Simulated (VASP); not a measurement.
A run of VASP 6.6.1 is set up as follows.

Contents of INCAR:

```
PREC = Accurate
ENCUT = 520
EDIFF = 1E-6
ISMEAR = -1
SIGMA = 0.01
LREAL = Auto
LASPH = True
NELM = 100
ALGO = Normal
ISIF = 2
LWAVE = False
LCHARG = False
GGA = PE
NELECT = 866.0
NBANDS = 530
LUSENCCL = False
```

Contents of KPOINTS:

```
Automatic mesh
0
Gamma
  1 1 1
```

Contents of POSCAR:

```
LiAl72O108
1.0
   -7.2118252900     12.4912478100      0.0000000000
  -14.4236505700      0.0000000000      0.0000000000
   -4.8078835200      2.7758328500      8.7484141900
Al O Li
72 108 1
Direct
    0.1172001408      0.1172657677      0.4720543564
    0.0491808471      0.0493607595      0.2783709131
    0.2829735785      0.2829833844      0.2244210359
    0.2155625914      0.2157157807      0.0292817909
    0.1172466212      0.1173174173      0.9720415147
    0.0491502155      0.0492036030      0.7785842987
[... 173 lines left out ...]
    0.9169319248      0.8148896089      0.8746272923
    0.5000087833      0.5000295854     -0.2499174449
```

Potentials or basis: VASP PAW PBE potentials, release 64 (Al, O, Li_sv).

Launch:

```sh
$ cat potpaw_PBE.64/Al/POTCAR potpaw_PBE.64/O/POTCAR potpaw_PBE.64/Li_sv/POTCAR > POTCAR
$ mpirun -np 1 vasp_gam > vasp.out
```

(1) Predict the largest force.

Results:

(1) 0.026 eV/Å.

Caveat: the k points lie up to 0.72 Å⁻¹ apart; the cell carries a net charge on a neutralising background, which shifts energy and pressure.

Cost: the PBE single point behind this (181 atoms in its input) took 4.3 min (wall time) on one NVIDIA H100 GPU, with one MPI rank of AMD EPYC 7R13 (Zen 3). The host and GPU were shared with other jobs.
